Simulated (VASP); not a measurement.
Input of a VASP 6.6.1 run:

The input INCAR:

```
SYSTEM = EuZn
PREC = Accurate
ENCUT = 600
EDIFF = 1E-6
ISMEAR = -1
SIGMA = 0.05
LREAL = .FALSE.
LASPH = .TRUE.
NELM = 200
ALGO = Normal
ISIF = 2
LWAVE = .FALSE.
LCHARG = .FALSE.
ISPIN = 2
MAGMOM = 7 0
LORBIT = 11
LMAXMIX = 6
GGA = CA
NBANDS = 26
GGA_COMPAT = .FALSE.
```

File KPOINTS:

```
regular mesh
0
G
  11 11 11
  0 0 0
```

Contents of POSCAR:

```
EuZn
1.0
    3.5848373144      0.0000000000      0.0000000000
    0.0000000000      3.5848373144      0.0000000000
    0.0000000000      0.0000000000      3.5848373144
Eu Zn
1 1
Direct
    0.0000000000      0.0000000000      0.0000000000
    0.5000000000      0.5000000000      0.5000000000
```

Potentials or basis: VASP PAW PBE potentials, release 64 (Eu, Zn).

Command:

```sh
$ cat potpaw_PBE.64/Eu/POTCAR potpaw_PBE.64/Zn/POTCAR > POTCAR
$ mpirun -np 1 vasp_std > vasp.out
```

Problem. What does it give for the net moment?

Solution. 6.91 μB per cell.

Problem. Estimate the pressure.

Solution. 0.0 GPa.

Caveat: the PAW data sets were made with another functional, which shifts forces and pressure a little. The state reached can hang on the start; a lower one may exist.

Run time: the LDA single point behind this (2 atoms in its input) took 2.8 min (wall time) on one MPI rank of Intel Xeon 8481C. The host was shared with other jobs.
